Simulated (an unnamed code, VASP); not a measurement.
**SnSe: VASP beside the unnamed code**

The input POSCAR:

```
SnSe
1.0
    4.6057085383      0.0000000000      0.0000000000
    0.0000000000      4.0779318305      0.0000000000
    0.0000000000      0.0000000000     28.9676653036
Sn Se
2 2
Direct
    0.0964858987      0.0000000000      0.3788215811
    0.5964858987      0.5000000000      0.2770821585
    0.5035141013      0.5000000000      0.3692731059
    0.0035141013      0.0000000000      0.2866306337
```

Contents of INCAR.step1:

```
SYSTEM = SnSe
ALGO = Normal ; DIPOL = 0.5 0.5 0.328
EDIFF = 1E-5 ; ENCUT = 440
GGA = PE ; GGA_COMPAT = .False.
IDIPOL = 3 ; ISMEAR = 0
LASPH = .True. ; LCHARG = .False.
LDIPOL = .True. ; LREAL = .False.
LWAVE = .True. ; NBANDS = 28
NELM = 120 ; NELMDL = -8
PREC = Accurate ; SIGMA = 0.01
```

The input INCAR.step2:

```
SYSTEM = SnSe
ALGO = Normal ; DIPOL = 0.5 0.5 0.328
EDIFF = 1E-6 ; ENCUT = 440
GGA_COMPAT = .False. ; IDIPOL = 3
ISIF = 2 ; ISMEAR = 0
ISTART = 1 ; LASPH = .True.
LCHARG = .True. ; LDIPOL = .True.
LELF = .True. ; LMIXTAU = .True.
LREAL = .False. ; LVACPOTAV = .True.
LVHAR = .True. ; LWAVE = .False.
METAGGA = R2SCAN ; NBANDS = 28
NELM = 120 ; PREC = Accurate
SIGMA = 0.01
```

File KPOINTS:

```
k-points
0
Gamma
  6 6 1
  0 0 0
```

Input for the unnamed code:

```yaml
crystal:
  lattice:
    - [4.6057085383, 0.0, 0.0]
    - [0.0, 4.0779318305, 0.0]
    - [0.0, 0.0, 28.9676653036]
  atoms:
    - { symbol: Sn, position: [0.0964858987, 0.0, 0.3788215811] }
    - { symbol: Se, position: [0.5035141013, 0.5, 0.3692731059] }
    - { symbol: Sn, position: [0.5964858987, 0.5, 0.2770821585] }
    - { symbol: Se, position: [0.0035141013, 0.0, 0.2866306337] }
  periodic: [true, true, false]
kpoints:
  mp_grid: { grid: [6, 6, 1] }
  band_path:
    path:
      - [0.0, 0.0, 0.0]
      - [0.5, 0.0, 0.0]
      - [0.5, 0.5, 0.0]
      - [0.0, 0.5, 0.0]
      - [0.4, 0.0, 0.0]
      - [0.393229, 0.0, 0.0]
      - [0.0, 0.411458, 0.0]
    npoints: 1
hamiltonian:
  xc: r2scan
scf:
  occupations: { method: fixed }
  n_extra_bands: 5
output:
  forces: true
  stress: true
  eigenvalues: true
```

Change from the starting cell: uniaxial_y strain -2.0%.

Alike in both runs: task single point; functional r2SCAN; k mesh 6 × 6 × 1; no spin polarisation.

```csv
,VASP,unnamed code
version,VASP 6.6.1,unnamed code
potentials or method,"VASP PAW PBE potentials, release 64 (Sn_d, Se)","plane waves, PAW"
plane-wave cutoff (eV),440,500
occupations,"gaussian, width 0.01 eV",fixed
valence electrons in the cell,40,60
```

|  | VASP | unnamed code | unnamed code less VASP |
| --- | --- | --- | --- |
| gap on the k mesh at the Fermi level (eV) | 1.68 | 1.69 | +0.004 |
| rms of the force components (eV/Å) | 0.011 | 0.001 | -0.0100 |

VASP's potentials were made for PBE, not for r2SCAN. VASP's potentials hold 40 valence electrons a cell and the unnamed code's 60, so a difference there can come from the potentials and not from the codes.

Time and hardware:

- unnamed code: 28 s of wall time on 2 threads of an AMD EPYC 7R13 (Zen 3), started by `dft run input.yaml --threads 2 --pin off --max-ram 20275MiB --backend cpu --events-out ev --progress --plain --runs-dir out`.

Each run was timed once on a shared host, so it is rough. A run may also have computed things that aren't shown. The unnamed code was a development build.
